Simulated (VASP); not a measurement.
# In3Se (P4/mmm) in VASP: further runs

Runs on In3Se. Level: PBEsol+D3(BJ). Tasks: single point.

All numbers are computed with VASP 6.6.1; they aren't measurements. Logs are shortened: lines on timing, memory, paths and dates and some standing lists are left out, and cuts for length are marked.

### Step 1. The cell of the first run

Symmetry: P4/mmm, No. 123, tetragonal system. Conventional cell: a = 4.709 Å, b = 4.709 Å, c = 4.616 Å, α = 90.00°, β = 90.00°, γ = 90.00°. In (site symmetry mmm) has 8 In at 3.30 to 3.33 Å and 4 Se at 3.30 Å within 4.3 Å. In (site symmetry 4/mmm) has 8 In at 3.30 Å and 4 Se at 3.33 Å within 4.3 Å. Se (site symmetry 4/mmm) has 12 In at 3.30 to 3.33 Å within 4.3 Å.

### Step 2. Single point, PBEsol+D3(BJ) (25.59 Å³/atom)

INCAR

```
SYSTEM = In3Se
  PREC = Accurate
  ENCUT = 520
  EDIFF = 1E-6
  ISMEAR = 0
  SIGMA = 0.15
  LREAL = .FALSE.
  LASPH = .TRUE.
  NELM = 80
  ALGO = Normal
  ISIF = 2
  LWAVE = .FALSE.
  LCHARG = .TRUE.
  GGA = PS
  IVDW = 12
  LELF = .TRUE.
  LVHAR = .TRUE.
  NBANDS = 30
```

KPOINTS

```
Automatic mesh
0
G
  10 10 10
  0 0 0
```

POSCAR

```
In3Se
1.0
    4.7089226221      0.0000000000      0.0000000000
    0.0000000000      4.7089226221      0.0000000000
    0.0000000000      0.0000000000      4.6156859542
In Se
3 1
Direct
    0.0000000000      0.5000000000      0.5000000000
    0.5000000000      0.0000000000      0.5000000000
    0.5000000000      0.5000000000      0.0000000000
    0.0000000000      0.0000000000      0.0000000000
```

Potentials or basis: VASP PAW PBE potentials, release 64 (In_d, Se).

Started as:

```bash
cat potpaw_PBE.64/In_d/POTCAR potpaw_PBE.64/Se/POTCAR > POTCAR
mpirun -np 1 vasp_std > vasp.out
```

OUTCAR:

```text
SYSTEM = In3Se
   PREC = Accurate
   ENCUT = 520
   EDIFF = 1E-6
   ISMEAR = 0
   LREAL = .FALSE.
   LASPH = .TRUE.
   NELM = 80
   ISIF = 2
   GGA = PS
   IVDW = 12
 IVDW          = 12

 ion  position               nearest neighbor table
   1  0.000  0.500  0.500-   3 3.30   4 3.30   3 3.30   4 3.30   4 3.30   4 3.30   3 3.30   3 3.30
                             2 3.33   2 3.33   2 3.33   2 3.33
   2  0.500  0.000  0.500-   3 3.30   4 3.30   3 3.30   4 3.30   3 3.30   3 3.30   4 3.30   4 3.30
                             1 3.33   1 3.33   1 3.33   1 3.33
   3  0.500  0.500  0.000-   1 3.30   2 3.30   1 3.30   2 3.30   2 3.30   2 3.30   1 3.30   1 3.30
                             4 3.33   4 3.33   4 3.33   4 3.33
   4  0.000  0.000  0.000-   1 3.30   2 3.30   1 3.30   2 3.30   1 3.30   1 3.30   2 3.30   2 3.30
                             3 3.33   3 3.33   3 3.33   3 3.33

  LATTYP: Found a simple tetragonal cell.
 ALAT       =     4.7089226221
 C/A-ratio  =     0.9802000000

  Lattice vectors:

 A1 = (   4.7089226221,   0.0000000000,   0.0000000000)
 A2 = (   0.0000000000,   4.7089226221,   0.0000000000)
 A3 = (   0.0000000000,   0.0000000000,   4.6156859542)

Analysis of symmetry for initial positions (statically):
=====================================================================
 Subroutine PRICEL returns:
 Original cell was already a primitive cell.

 Routine SETGRP: Setting up the symmetry group for a
 simple tetragonal supercell.

 Subroutine GETGRP returns: Found 16 space group operations
 (whereof 16 operations were pure point group operations)
 out of a pool of 16 trial point group operations.

The static configuration has the point symmetry D_4h.

Analysis of symmetry for dynamics (positions and initial velocities):
=====================================================================
 Subroutine PRICEL returns:
 Original cell was already a primitive cell.

 Routine SETGRP: Setting up the symmetry group for a
 simple tetragonal supercell.

 Subroutine GETGRP returns: Found 16 space group operations
 (whereof 16 operations were pure point group operations)
 out of a pool of 16 trial point group operations.

The dynamic configuration has the point symmetry D_4h.

 Subroutine INISYM returns: Found 16 space group operations
 (whereof 16 operations are pure point group operations),
 and found     1 'primitive' translations

----------------------------------------------------------------------------------------

                                     Primitive cell

  volume of cell :     102.3480

  direct lattice vectors                    reciprocal lattice vectors
     4.708922622  0.000000000  0.000000000     0.212362801  0.000000000  0.000000000
     0.000000000  4.708922622  0.000000000     0.000000000  0.212362801  0.000000000
     0.000000000  0.000000000  4.615685954     0.000000000  0.000000000  0.216652521

  length of vectors
     4.708922622  4.708922622  4.615685954     0.212362801  0.212362801  0.216652521

  position of ions in fractional coordinates (direct lattice)
     0.000000000  0.500000000  0.500000000
     0.500000000  0.000000000  0.500000000
     0.500000000  0.500000000  0.000000000
     0.000000000  0.000000000  0.000000000

  ion indices of the primitive-cell ions
   primitive index   ion index
                 1           1
                 2           2
                 3           3
                 4           4

----------------------------------------------------------------------------------------

 KPOINTS: Automatic mesh

Automatic generation of k-mesh.
 Grid dimensions read from file:
 generate k-points for:   10   10   10

 Generating k-lattice:

  Cartesian coordinates                     Fractional coordinates (reciprocal lattice)
     0.021236280  0.000000000  0.000000000     0.100000000  0.000000000  0.000000000
     0.000000000  0.021236280  0.000000000     0.000000000  0.100000000  0.000000000
     0.000000000  0.000000000  0.021665252     0.000000000  0.000000000  0.100000000

  Length of vectors
     0.021236280  0.021236280  0.021665252

  Shift w.r.t. Gamma in fractional coordinates (k-lattice)
     0.000000000  0.000000000  0.000000000

 Subroutine IBZKPT returns following result:
 ===========================================

 Found    126 irreducible k-points:

 Following reciprocal coordinates:
            Coordinates               Weight
  0.000000  0.000000  0.000000      1.000000
  0.100000  0.000000  0.000000      4.000000
  0.200000  0.000000  0.000000      4.000000
  0.300000  0.000000  0.000000      4.000000
  0.400000  0.000000  0.000000      4.000000
  0.500000  0.000000  0.000000      2.000000
[... 16 lines left out ...]
  0.100000  0.000000  0.100000      8.000000
  0.200000  0.000000  0.100000      8.000000
 [... further k-points ...]
   k-points           NKPTS =    126   k-points in BZ     NKDIM =    126   number of bands    NBANDS=     30
   number of dos      NEDOS =    301   number of ions     NIONS =      4
   total plane-waves  NPLWV =  46656
   dimension x,y,z NGX =    36 NGY =   36 NGZ =   36
   dimension x,y,z NGXF=    72 NGYF=   72 NGZF=   72
   ions per type =               3   1
   NGX,Y,Z   is equivalent  to a cutoff of  12.71, 12.71, 12.97 a.u.
   NGXF,Y,Z  is equivalent  to a cutoff of  25.42, 25.42, 25.93 a.u.
 SYSTEM =  In3Se
   PREC   = accura    normal or accurate (medium, high low for compatibility)
   ISTART =      0    job   : 0-new  1-cont  2-samecut
   ICHARG =      2    charge: 1-file 2-atom 10-const
   ISPIN  =      1    spin polarized calculation?
   LNONCOLLINEAR =      F non collinear calculations
   LSORBIT =      F    spin-orbit coupling
   LASPH  =      T    aspherical Exc in radial PAW
   ENCUT  =  520.0 eV  38.22 Ry    6.18 a.u.   8.76  8.76  8.58*2*pi/ulx,y,z
   NELM   =     80;   NELMIN=  2; NELMDL= -5     # of ELM steps
   EDIFF  = 0.1E-05   stopping-criterion for ELM
   LREAL  =      F    real-space projection
   EDIFFG = 0.1E-04   stopping-criterion for IOM
   NSW    =      0    number of steps for IOM
   IBRION =     -1    ionic relax: 0-MD 1-quasi-New 2-CG
   NFREE  =      0    steps in history (QN), initial steepest desc. (CG)
   ISIF   =      2    stress and relaxation
   ISYM   =      2    0-nonsym 1-usesym 2-fastsym
   POTIM  = 0.5000    time-step for ionic-motion
   TEBEG  =    0.0;   TEEND  =   0.0 temperature during run
   PSTRESS=    0.0 pullay stress
   NELECT =      45.0000    total number of electrons
   NUPDOWN=      -1.0000    fix difference up-down
   EMIN   =  10.00;   EMAX   =-10.00  energy-range for DOS
   EFERMI =   0.00;   METHOD = LEGACY
   ISMEAR =     0;   SIGMA  =   0.15  broadening in eV -4-tet -1-fermi 0-gaus
   EFERMI_NEDOS =   21; number of points for ismear=-14 and -15
   IALGO  =     38    algorithm
   IMIX   =      4    mixing-type and parameters
     AMIX     =   0.40;   BMIX     =  1.00
     AMIX_MAG =   1.60;   BMIX_MAG =  1.00
  volume/ion in A,a.u.               =      25.59       172.67
  Fermi-wavevector in a.u.,A,eV,Ry     =   1.244856  2.352437 21.084502  1.549667
  Thomas-Fermi vector in A             =   2.379104
   LORBIT       =      0    0 simple, 1 ext, 2 COOP (PROOUT), +10 PAW based schemes
   GGA     = PS    functional components
   LHFCALC =     F    Hartree Fock is set to
   AEXX    =    0.0000 exact exchange contribution
   IVDW    =    12    specifies the selected vdW correction
   LEPSILON=     F    determine dielectric tensor
   LRPA    =     F    only Hartree local field effects (RPA)
 non-spin polarized calculation
 Gauss-broadening in eV      SIGMA  =   0.15
  energy-cutoff  :      520.00
  volume of cell :      102.35
 maximum number of plane-waves:      2777
 NGX is ok and might be reduce to    36

 number of electron      44.9999993 magnetization

 Free energy of the ion-electron system (eV)
  ---------------------------------------------------
  ext. energy  EPLUGINS =         0.00000000
  ---------------------------------------------------
  free energy    TOTEN  =       -13.25197113 eV

  energy without entropy =      -13.23333786  energy(sigma->0) =      -13.24265450

 E-fermi :   6.5977     XC(G=0): -10.2722

 val. band max:        6.5869828779   @ k =   0.4000   0.0000   0.1000
 cond. band min:       6.6072514441   @ k =   0.0000   0.0000   0.4000
 fundamental gap:      0.0202685663
 Fermi energy:         6.5977456272

 k-point     1 :       0.0000    0.0000    0.0000
  band No.  band energies     occupation
      1      -8.1567      2.00000
      2      -8.1326      2.00000
      3      -8.1326      2.00000
      4      -8.1146      2.00000
      5      -7.9892      2.00000
      6      -7.9721      2.00000
[... 22 lines left out ...]
     29      12.1030      0.00000
     30      13.5037      0.00000

 k-point     2 :       0.1000    0.0000    0.0000
  band No.  band energies     occupation
      1      -8.1454      2.00000
      2      -8.1306      2.00000
      3      -8.1213      2.00000
      4      -8.1041      2.00000
      5      -7.9864      2.00000
      6      -7.9659      2.00000
[... 22 lines left out ...]
     29      12.3925      0.00000
     30      13.7579      0.00000

 k-point     3 :       0.2000    0.0000    0.0000
  band No.  band energies     occupation
      1      -8.1254      2.00000
      2      -8.1134      2.00000
      3      -8.0884      2.00000
      4      -8.0737      2.00000
      5      -7.9807      2.00000
      6      -7.9464      2.00000
[... 22 lines left out ...]
     29      13.0493      0.00000
     30      13.8816      0.00000

 k-point     4 :       0.3000    0.0000    0.0000
  band No.  band energies     occupation
      1      -8.1187      2.00000
      2      -8.0667      2.00000
      3      -8.0367      2.00000
      4      -8.0261      2.00000
      5      -7.9740      2.00000
      6      -7.9160      2.00000
[... 616 lines left out ...]
     29      12.3888      0.00000
     30      13.5491      0.00000

 k-point    23 :       0.1000    0.0000    0.1000
  band No.  band energies     occupation
      1      -8.1352      2.00000
      2      -8.1203      2.00000
      3      -8.1100      2.00000
      4      -8.1008      2.00000
      5      -7.9786      2.00000
      6      -7.9639      2.00000
[... 22 lines left out ...]
     29      12.6268      0.00000
     30      13.9147      0.00000

 k-point    24 :       0.2000    0.0000    0.1000
  band No.  band energies     occupation
      1      -8.1156      2.00000
      2      -8.1078      2.00000
      3      -8.0773      2.00000
      4      -8.0701      2.00000
      5      -7.9733      2.00000
      6      -7.9430      2.00000
[... 22 lines left out ...]
     29      13.1524      0.00000
     30      13.6595      0.00000

 [... further k-points ...]

------------------------ aborting loop because EDIFF is reached ----------------------------------------

 Edisp (eV)   -1.39320

 E8    (eV) :    -0.9805

  FORCE on cell =-STRESS in cart. coord.  units (eV):
  Direction    XX          YY          ZZ          XY          YZ          ZX
  --------------------------------------------------------------------------------------
  -------------------------------------------------------------------------------------
  Total      -1.62183    -1.62183    -1.62954     0.00000    -0.00000     0.00000
  in kB     -25.38845   -25.38845   -25.50912     0.00000    -0.00000     0.00000
  external pressure =      -25.43 kB  Pullay stress =        0.00 kB

 VOLUME and BASIS-vectors are now :
 -----------------------------------------------------------------------------
  energy-cutoff  :      520.00
  volume of cell :      102.35
      direct lattice vectors                 reciprocal lattice vectors
     4.708922622  0.000000000  0.000000000     0.212362801  0.000000000  0.000000000
     0.000000000  4.708922622  0.000000000     0.000000000  0.212362801  0.000000000
     0.000000000  0.000000000  4.615685954     0.000000000  0.000000000  0.216652521

 POSITION                                       TOTAL-FORCE (eV/Angst)
 -----------------------------------------------------------------------------------
      0.00000      2.35446      2.30784         0.000000      0.000000      0.000000
      2.35446      0.00000      2.30784         0.000000      0.000000      0.000000
      2.35446      2.35446      0.00000         0.000000      0.000000      0.000000
      0.00000      0.00000      0.00000         0.000000      0.000000      0.000000
 -----------------------------------------------------------------------------------
    total drift:                                0.000000      0.000000      0.000000

  FREE ENERGIE OF THE ION-ELECTRON SYSTEM (eV)
  ---------------------------------------------------
  free  energy   TOTEN  =       -14.6451753932 eV

  energy  without entropy=      -14.6265421192  energy(sigma->0) =      -14.63585876
```

Run time: 4.2 min. Hardware: 1 thread of Intel Xeon Platinum 8488C (Sapphire Rapids), shared host; peak memory 0.44 GiB.

What came out:

| Item | Value |
| --- | --- |
| Free energy | -14.6452 eV |
| Pressure | -2.5 GPa |
| Band gap on the k mesh | zero (an odd number of electrons rules out a gap without spin polarisation) |
| Dispersion energy per atom | -0.348 eV |

Levels at points of the mesh, in eV from the Fermi level:
```csv
k point,band 19,band 20,band 21,band 22,band 23,band 24,band 25,band 26
"(0.00, 0.00, 0.00)",-3.60,-3.46,-2.19,-1.95,1.19,1.19,1.26,4.39
"(0.50, 0.00, 0.00)",-2.70,-2.59,-1.41,-0.98,-0.29,-0.07,1.34,4.03
"(0.50, 0.50, 0.00)",-6.00,-2.05,-0.84,-0.45,-0.45,1.80,1.87,1.87
"(0.00, 0.00, 0.50)",-2.64,-2.64,-1.47,-1.10,-0.19,-0.19,1.22,3.92
"(0.50, 0.00, 0.50)",-5.92,-2.10,-1.00,-0.64,-0.58,1.51,1.73,1.74
"(0.50, 0.50, 0.50)",-4.54,-4.37,-4.37,-4.37,-3.47,3.21,3.21,3.46
```

Caveat: the PAW data sets were made with another functional, which shifts forces and pressure a little; spin-orbit coupling is left out, which moves the levels of the heavy elements.

### Step 3. Single point, PBEsol+D3(BJ) (25.59 Å³/atom)

INCAR

```
SYSTEM = In3Se
PREC     = Accurate       ! precision mode
ENCUT    = 520            ! plane-wave cutoff, eV
EDIFF    = 1E-7           ! SCF threshold, eV
ISMEAR   = 0              ! smearing method
SIGMA    = 0.15           ! smearing width, eV
LREAL    = .FALSE.        ! projectors in reciprocal space
LASPH    = .TRUE.         ! aspherical terms in the spheres
NELM     = 80             ! most SCF steps
ALGO     = Normal         ! electronic algorithm
ISIF     = 2              ! what is computed and relaxed
LWAVE    = .FALSE.        ! write WAVECAR
LCHARG   = .FALSE.        ! write CHGCAR
GGA      = PS             ! functional
IVDW     = 12             ! dispersion correction
NBANDS   = 30             ! bands
```

KPOINTS

```
regular mesh
0
G
  10 10 10
  0 0 0
```

POSCAR

```
In3Se
1.0
    4.6465578347      0.0000000000      0.0000000000
    0.0000000000      4.6465578347      0.0000000000
    0.0000000000      0.0000000000      4.7404183029
In Se
3 1
Direct
    0.0000000000      0.5000000000      0.5000000000
    0.5000000000      0.0000000000      0.5000000000
    0.5000000000      0.5000000000      0.0000000000
    0.0000000000      0.0000000000      0.0000000000
```

Potentials or basis: VASP PAW PBE potentials, release 64 (In_d, Se).

Started as:

```bash
cat potpaw_PBE.64/In_d/POTCAR potpaw_PBE.64/Se/POTCAR > POTCAR
mpirun -np 1 vasp_std > vasp.out
```

Wall time 4.3 min (1 thread of Intel Xeon Platinum 8488C (Sapphire Rapids), shared host); peak memory 0.44 GiB.

The run converged. Its results:

```yaml
Free_energy: -14.6451 eV
Pressure: -2.5 GPa
Band_gap_on_the_k_mesh: zero (an odd number of electrons rules out a gap without spin polarisation)
Dispersion_energy_per_atom: -0.348 eV
```

Levels at points of the mesh, in eV from the Fermi level:
| k point | band 18 | band 19 | band 20 | band 21 | band 22 | band 23 | band 24 | band 25 | band 26 | band 27 |
| --- | --- | --- | --- | --- | --- | --- | --- | --- | --- | --- |
| (0.00, 0.00, 0.00) | -3.65 | -3.51 | -3.51 | -2.19 | -1.95 | 1.18 | 1.23 | 1.23 | 4.36 | 4.42 |
| (0.50, 0.00, 0.00) | -5.04 | -2.70 | -2.59 | -1.49 | -1.02 | -0.29 | -0.08 | 1.26 | 3.96 | 3.98 |
| (0.50, 0.50, 0.00) | -6.17 | -5.90 | -2.12 | -1.06 | -0.67 | -0.67 | 1.41 | 1.69 | 1.69 | 1.90 |
| (0.00, 0.00, 0.50) | -5.00 | -2.65 | -2.65 | -1.31 | -1.03 | -0.17 | -0.17 | 1.38 | 3.98 | 4.13 |
| (0.50, 0.00, 0.50) | -6.23 | -5.97 | -2.06 | -0.90 | -0.53 | -0.47 | 1.70 | 1.82 | 1.83 | 2.03 |
| (0.50, 0.50, 0.50) | -4.56 | -4.53 | -4.37 | -4.37 | -4.37 | -3.47 | 3.12 | 3.38 | 3.38 | 8.36 |

Caveat: the PAW data sets were made with another functional, which shifts forces and pressure a little; spin-orbit coupling is left out, which moves the levels of the heavy elements.

### Step 4. Single point, PBEsol+D3(BJ) (25.59 Å³/atom)

INCAR

```
PREC = Accurate ; ENCUT = 520
EDIFF = 1E-6 ; ISMEAR = 0
SIGMA = 0.15 ; LREAL = F
LASPH = T ; NELM = 60
ALGO = Fast ; ISIF = 2
LWAVE = F ; LCHARG = F
GGA = PS ; IVDW = 12
NBANDS = 30
```

KPOINTS

```
regular mesh
0
Gamma
  10 10 10
```

POSCAR

```
In3Se
1.0
    4.7405695572      0.0000000000      0.0000000000
    0.0000000000      4.7405695572      0.0000000000
    0.0000000000      0.0000000000      4.5542651736
In Se
3 1
Direct
    0.0000000000      0.5000000000      0.5000000000
    0.5000000000      0.0000000000      0.5000000000
    0.5000000000      0.5000000000      0.0000000000
    0.0000000000      0.0000000000      0.0000000000
```

Started as:

```bash
cat potpaw_PBE.64/In_d/POTCAR potpaw_PBE.64/Se/POTCAR > POTCAR
mpirun -np 1 vasp_std > vasp.out
```

Run time: 8.8 min. Hardware: 1 thread of Oxide Virtual Turin-like, shared host; peak memory 0.41 GiB.

The run converged. Its results:

```
Free energy                : -14.6451 eV
Pressure                   : -2.6 GPa
Band gap on the k mesh     : zero (an odd number of electrons rules out a gap without spin polarisation)
Dispersion energy per atom : -0.348 eV
```

Levels at points of the mesh, in eV from the Fermi level:
| k point | band 20 | band 21 | band 22 | band 23 | band 24 | band 25 |
| --- | --- | --- | --- | --- | --- | --- |
| (0.00, 0.00, 0.00) | -3.36 | -2.30 | -1.82 | 1.16 | 1.16 | 1.31 |
| (0.50, 0.00, 0.00) | -2.52 | -1.50 | -0.84 | -0.38 | 0.06 | 1.40 |
| (0.50, 0.50, 0.00) | -2.00 | -0.73 | -0.34 | -0.34 | 1.98 | 1.98 |
| (0.00, 0.00, 0.50) | -2.63 | -1.54 | -1.13 | -0.20 | -0.20 | 1.14 |
| (0.50, 0.00, 0.50) | -2.11 | -1.05 | -0.71 | -0.61 | 1.42 | 1.68 |
| (0.50, 0.50, 0.50) | -4.36 | -4.36 | -4.36 | -3.46 | 3.12 | 3.12 |

Caveat: the PAW data sets were made with another functional, which shifts forces and pressure a little; spin-orbit coupling is left out, which moves the levels of the heavy elements.

(Part 1 of 2 ends here.)

The gap in the log of VASP goes by the Fermi energy; the results here count the filled bands.